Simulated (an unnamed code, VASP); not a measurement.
# BaB2Ir2: VASP beside the unnamed code

The input POSCAR:

```
BaB2Ir2
1.0
   -1.9583438700      1.9583438700      5.6769577000
    1.9583438700     -1.9583438700      5.6769577000
    1.9583438700      1.9583438700     -5.6769577000
Ir B Ba
2 2 1
Direct
    0.7500000000      0.2500000000      0.5000000000
    0.2500000000      0.7500000000      0.5000000000
    0.3750000000      0.3750000000      0.0000000000
    0.6250000000      0.6250000000      0.0000000000
    0.0000000000      0.0000000000      0.0000000000
```

Contents of INCAR.step1:

```
SYSTEM = BaB2Ir2
PREC     = Accurate       ! precision mode
ENCUT    = 520            ! plane-wave cutoff, eV
ISMEAR   = -1             ! smearing method
SIGMA    = 0.1            ! smearing width, eV
LREAL    = .False.        ! projectors in reciprocal space
LASPH    = .True.         ! aspherical terms in the spheres
NELM     = 60             ! most SCF steps
NBANDS   = 25             ! bands
GGA      = PE             ! functional
ALGO     = Normal         ! electronic algorithm
EDIFF    = 1E-4           ! SCF threshold, eV
LWAVE    = .True.         ! write WAVECAR
LCHARG   = .False.        ! write CHGCAR
```

INCAR.step2

```
SYSTEM = BaB2Ir2
PREC     = Accurate       ! precision mode
ENCUT    = 520            ! plane-wave cutoff, eV
EDIFF    = 1E-7           ! SCF threshold, eV
ISMEAR   = -1             ! smearing method
SIGMA    = 0.1            ! smearing width, eV
LREAL    = .False.        ! projectors in reciprocal space
LASPH    = .True.         ! aspherical terms in the spheres
NELM     = 60             ! most SCF steps
ALGO     = Normal         ! electronic algorithm
ISIF     = 2              ! what is computed and relaxed
LWAVE    = .False.        ! write WAVECAR
LCHARG   = .True.         ! write CHGCAR
METAGGA  = R2SCAN         ! meta-GGA
LMIXTAU  = .True.       
LELF     = .True.         ! ELF
LVHAR    = .True.       
NBANDS   = 25             ! bands
ISTART   = 1
```

File KPOINTS:

```
Automatic mesh
0
Gamma
  11 11 11
  0 0 0
```

Input for the unnamed code:

```yaml
crystal:
  lattice:
    - [-1.95834387, 1.95834387, 5.6769577]
    - [1.95834387, -1.95834387, 5.6769577]
    - [1.95834387, 1.95834387, -5.6769577]
  atoms:
    - { symbol: Ir, position: [0.75, 0.25, 0.5] }
    - { symbol: Ir, position: [0.25, 0.75, 0.5] }
    - { symbol: B, position: [0.375, 0.375, 0.0] }
    - { symbol: B, position: [0.625, 0.625, 0.0] }
    - { symbol: Ba, position: [0.0, 0.0, 0.0] }
  symmetry: { tolerance: 0.0003 }
kpoints:
  mp_grid: { grid: [11, 11, 11], shift: [0, 0, 0] }
  band_path:
    path:
      - [0.0, 0.0, 0.0]
      - [0.0, 0.0, 0.5]
      - [0.25, 0.25, 0.25]
      - [0.0, 0.5, 0.0]
      - [0.0, 0.0, 0.0]
      - [0.5, 0.5, -0.5]
      - [0.27974997, 0.72025003, -0.27974997]
      - [-0.27974997, 0.27974997, 0.27974997]
      - [0.0, 0.0, 0.0]
      - [0.0, 0.0, 0.5]
      - [-0.05949995, 0.05949995, 0.5]
    npoints: 6
magnetization:
  spin_polarized: false
scf:
  occupations: { method: fermi_dirac }
  lower_state_search: "off"
  max_iter: 200
hamiltonian:
  pseudopotentials: { kind: paw }
  xc: r2scan
basis:
  ecutwfc: 500
  fft_grid_basis: typed
output:
  forces: true
  stress: true
  eigenvalues: true
  bader: true
  populations: true
  elf: true
  write_potential: true
  volumetric_format: npy
  dos:
    e_range: [-12, 8]
    de: 0.05
    projected: { site_lists: { B: [B], Ba: [Ba], Ir: [Ir] } }
checkpoint:
  read: saved_state
```

Alike in both runs: task single point; functional r2SCAN; k mesh 11 × 11 × 11; no spin polarisation.

|  | VASP | unnamed code |
| --- | --- | --- |
| version | VASP 6.6.1 | unnamed code |
| potentials or method | VASP PAW PBE potentials, release 64 (Ir, B, Ba_sv) | PAW plane waves |
| plane-wave cutoff (eV) | 520 | 500 |
| occupations | fermi-dirac, width 0.1 eV | fermi-dirac |
| valence electrons in the cell | 34 | 50 |

The unnamed code gave:

- pressure (GPa): -16.1
- traceless stress, the component that is largest in VASP (GPa): -5.07
- rms of the force components (eV/Å): 1.457

Question: Which values does VASP return?

Answer: Pressure (GPa): -15.0; traceless stress, the component that is largest in VASP (GPa): -5.11; rms of the force components (eV/Å): 1.466.

VASP's potentials were made for PBE, not for r2SCAN. Atom by atom the forces differ by 0.009 eV/Å (rms over components). VASP's potentials hold 34 valence electrons a cell and the unnamed code's 50, so a difference there can come from the potentials and not from the codes.

Neither program's run includes spin-orbit coupling.
